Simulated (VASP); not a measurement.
Crystal: MnO.

```xyz
2
Lattice="3.1438 0.0000 0.0000 1.5719 2.7226 0.0000 1.5719 0.9075 2.5669" Properties=species:S:1:pos:R:3 pbc="T T T"
Mn    0.0000    0.0000    0.0000
O     3.1438    1.8151    1.2834
```

Base run:

```yaml
Program: VASP 6.6.1
Functional: PBEsol
Potentials_or_basis: VASP PAW PBE potentials, release 64 (Mn_pv, O)
Cutoff: 600 eV
k_mesh: 9 × 9 × 9
Occupations: methfessel-paxton, width 0.15 eV
Spin: collinear spin, ferromagnetic start
Starting_moments: "[0.8, 0.04] μB"
Fixed_moment: 0.8 μB
```

Its results: pressure -34.9 GPa; site moments Mn +0.76; O +0.04 μB.

**Question.** The run is repeated on the same cell with these changes: fixed moment from 0.8 μB to 4.8 μB; moments at the start from [0.8, 0.04] to [4.46, 0.26]. What comes out?

**Answer.** Pressure -6.3 GPa; site moments Mn +4.34; O +0.20 μB.

Caveats: the cell stands under tension; the PAW data sets were made with another functional, which shifts forces and pressure a little; the total moment is fixed, so each spin has its own Fermi level and the state may be an excited one; a cell with one magnetic atom can't hold antiferromagnetic order, which such compounds often take.

Cost: two timed runs behind this (PBEsol single point; inputs of 2 atoms) took 58 s of wall time each, on one MPI rank of Intel Xeon 8481C. Launch command: `mpirun -np 1 vasp_std > vasp.out`. The hosts were shared with other jobs.
